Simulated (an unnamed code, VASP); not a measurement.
## One calculation of ZnSe, two programs

The input INCAR:

```
SYSTEM = ZnSe
PREC = Accurate
ENCUT = 520
EDIFF = 1E-6
ISMEAR = 0
SIGMA = 0.05
LREAL = .FALSE.
LASPH = .TRUE.
NELM = 100
ALGO = Normal
ISIF = 2
LWAVE = .FALSE.
LCHARG = .TRUE.
GGA = CA
LELF = .TRUE.
LVHAR = .TRUE.
NBANDS = 16
```

Contents of KPOINTS:

```
regular mesh
0
G
  10 10 10
  0 0 0
```

POSCAR

```
ZnSe
1.0
    0.0000000000      2.7836096611      2.7836096611
    2.7836096611      0.0000000000      2.7836096611
    2.7836096611      2.7836096611      0.0000000000
Zn Se
1 1
Direct
    0.0000000000      0.0000000000      0.0000000000
    0.7500000000      0.7500000000      0.7500000000
```

Input for the unnamed code:

```yaml
crystal:
  lattice:
    - [0.0, 2.7836096611, 2.7836096611]
    - [2.7836096611, 0.0, 2.7836096611]
    - [2.7836096611, 2.7836096611, 0.0]
  atoms:
    - { symbol: Zn, position: [0.0, 0.0, 0.0] }
    - { symbol: Se, position: [0.75, 0.75, 0.75] }
basis:
  ecutwfc: 520.0
kpoints:
  mp_grid: { grid: [10, 10, 10] }
hamiltonian:
  xc: lda
  pseudopotentials: { kind: paw, paw: { folder: soft_1 } }
scf:
  occupations: { method: gaussian, width: 0.05 }
output:
  forces: true
  stress: true
  eigenvalues: true
  write_density: true
  write_potential: true
  elf: true
  volumetric_format: npy
```

Alike in both runs: task single point; functional LDA; k mesh 10 × 10 × 10; occupations gaussian, width 0.05 eV; no spin polarisation.

|  | VASP | unnamed code |
| --- | --- | --- |
| version | VASP 6.6.1 | unnamed code |
| potentials or method | VASP PAW LDA potentials, release 64 (Zn, Se), cutoff 520 eV | scalar-relativistic, plane waves, PAW |
| valence electrons in the cell | 18 | 28 |

```tsv
	VASP	unnamed code	unnamed code less VASP
gap on the k mesh at the Fermi level (eV)	1.29	1.25	-0.043
least direct gap on the mesh (eV)	1.29	1.25	-0.043
pressure (GPa)	0.4	0.0	-0.38
```

LDA's correlation is that of Perdew and Zunger in VASP and of Perdew and Wang (1992) in the unnamed code. VASP's potentials hold 18 valence electrons a cell and the unnamed code's 28, so a difference there can come from the potentials and not from the codes.

Cost of the runs:

|  | unnamed code | VASP |
| --- | --- | --- |
| wall time | 4.1 s | not given |
| run on | 1 thread | 1 core |
| processor | Intel Xeon 6975P-C (Granite Rapids) | Intel Xeon Platinum 8259CL (Skylake/Cascade Lake) |
| launch command | `dft run input.yaml --threads 1 --pin off --max-ram 2048MiB --backend cpu --events-out ev --progress --plain --runs-dir out` | `mpirun -np 1 vasp_std > vasp.out` |

Each run was timed once on a host shared with other jobs, which can slow it. A time includes anything else that the run computed. The unnamed code was a development build. These times show the scale of the cost.
